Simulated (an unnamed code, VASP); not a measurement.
# Si2Mo in VASP and in the unnamed code

The input INCAR:

```
SYSTEM = Si2Mo
PREC     = Accurate       ! precision mode
ENCUT    = 520            ! plane-wave cutoff, eV
EDIFF    = 1E-6           ! SCF threshold, eV
ISMEAR   = 0              ! smearing method
SIGMA    = 0.15           ! smearing width, eV
LREAL    = Auto         
LASPH    = .True.         ! aspherical terms in the spheres
NELM     = 80             ! most SCF steps
ALGO     = Normal         ! electronic algorithm
ISIF     = 2              ! what is computed and relaxed
LWAVE    = .False.        ! write WAVECAR
LCHARG   = .False.        ! write CHGCAR
GGA      = PS             ! functional
NBANDS   = 81             ! bands
```

The input KPOINTS:

```
Automatic mesh
0
Gamma
  10 10 3
  0 0 0
```

Contents of POSCAR:

```
Si2Mo
1.0
   -4.5744403910      0.0000000000      0.0000000000
   -2.2872201955     -3.9615815867      0.0000000000
    0.0000000000      0.0000000000     14.1331144996
Si Mo
12 6
Direct
    0.6716638696      0.1641680652      0.0774215282
    0.6716638696      0.1641680652      0.5420436220
    0.8358319348      0.8358319348      0.6969176532
    0.8358319348      0.8358319348      0.2322955595
    0.8358319348      0.3283361304      0.8517916844
    0.8358319348      0.3283361304      0.3871695907
    0.3283361304      0.8358319348      0.0774215282
    0.3283361304      0.8358319348      0.5420436220
    0.1641680652      0.1641680652      0.6969176532
    0.1641680652      0.1641680652      0.2322955595
    0.1641680652      0.6716638696      0.8517916844
    0.1641680652      0.6716638696      0.3871695907
    0.5000000000      1.0000000000      0.8517916844
    0.5000000000      1.0000000000      0.3871695907
    0.5000000000      0.5000000000      0.6969176532
    0.5000000000      0.5000000000      0.2322955595
    0.0000000000      0.5000000000      0.0774215282
    0.0000000000      0.5000000000      0.5420436220
```

Input for the unnamed code:

```yaml
crystal:
  lattice:
    - [-4.574440391, 0.0, 0.0]
    - [-2.2872201955, -3.9615815867, 0.0]
    - [0.0, 0.0, 14.1331144996]
  atoms:
    - { symbol: Si, position: [0.6716638696, 0.1641680652, 0.0774215282] }
    - { symbol: Si, position: [0.6716638696, 0.1641680652, 0.542043622] }
    - { symbol: Si, position: [0.8358319348, 0.8358319348, 0.6969176532] }
    - { symbol: Si, position: [0.8358319348, 0.8358319348, 0.2322955595] }
    - { symbol: Si, position: [0.8358319348, 0.3283361304, 0.8517916844] }
    - { symbol: Si, position: [0.8358319348, 0.3283361304, 0.3871695907] }
    - { symbol: Si, position: [0.3283361304, 0.8358319348, 0.0774215282] }
    - { symbol: Si, position: [0.3283361304, 0.8358319348, 0.542043622] }
    - { symbol: Si, position: [0.1641680652, 0.1641680652, 0.6969176532] }
    - { symbol: Si, position: [0.1641680652, 0.1641680652, 0.2322955595] }
    - { symbol: Si, position: [0.1641680652, 0.6716638696, 0.8517916844] }
    - { symbol: Si, position: [0.1641680652, 0.6716638696, 0.3871695907] }
    - { symbol: Mo, position: [0.5, 1.0, 0.8517916844] }
    - { symbol: Mo, position: [0.5, 1.0, 0.3871695907] }
    - { symbol: Mo, position: [0.5, 0.5, 0.6969176532] }
    - { symbol: Mo, position: [0.5, 0.5, 0.2322955595] }
    - { symbol: Mo, position: [0.0, 0.5, 0.0774215282] }
    - { symbol: Mo, position: [0.0, 0.5, 0.542043622] }
basis:
  ecutwfc: 420
kpoints:
  mp_grid: { grid: [10, 10, 3] }
hamiltonian:
  xc: pbesol
scf:
  occupations: { method: gaussian, width: 0.15 }
output:
  forces: true
  stress: true
  eigenvalues: true
```

Alike in both runs: task single point; functional PBEsol; k mesh 10 × 10 × 3; occupations gaussian, width 0.15 eV; no spin polarisation.

|  | VASP | unnamed code |
| --- | --- | --- |
| version | VASP 6.6.1 | unnamed code |
| potentials or method | VASP PAW PBE potentials, release 64 (Si, Mo_sv) | scalar-relativistic, plane waves, PAW |
| plane-wave cutoff (eV) | 520 | 420 |
| valence electrons in the cell | 132 | 132 |

The unnamed code gave:

```
gap on the k mesh at the Fermi level (eV)                     : none
pressure (GPa)                                                : -5.1
traceless stress, the component that is largest in VASP (GPa) : -2.85
rms of the force components (eV/Å)                            : 0.359
```

Problem. Estimate VASP's values.

Solution. gap on the k mesh at the Fermi level (eV): none; pressure (GPa): -4.8; traceless stress, the component that is largest in VASP (GPa): -2.87; rms of the force components (eV/Å): 0.363.

VASP's potentials were made for PBE, not for PBEsol. Atom by atom the forces differ by 0.006 eV/Å (rms over components). A gap of «none» marks a metal or a gap that the smearing closes.

Time and hardware:

|  | VASP | unnamed code |
| --- | --- | --- |
| wall time | not given | 66 s |
| run on | 1 core | 2 threads |
| processor | Intel Xeon 6975P-C (Granite Rapids) | Arm Neoverse V1 |
| launch command | `mpirun -np 1 vasp_std > vasp.out` | `dft run input.yaml --threads 2 --pin off --max-ram 5120MiB --backend cpu --events-out ev --progress --plain --runs-dir out` |

Each time is that of a single run on a host shared with other jobs, which can slow it. A run may also have computed things that aren't shown. The unnamed code was a development build.
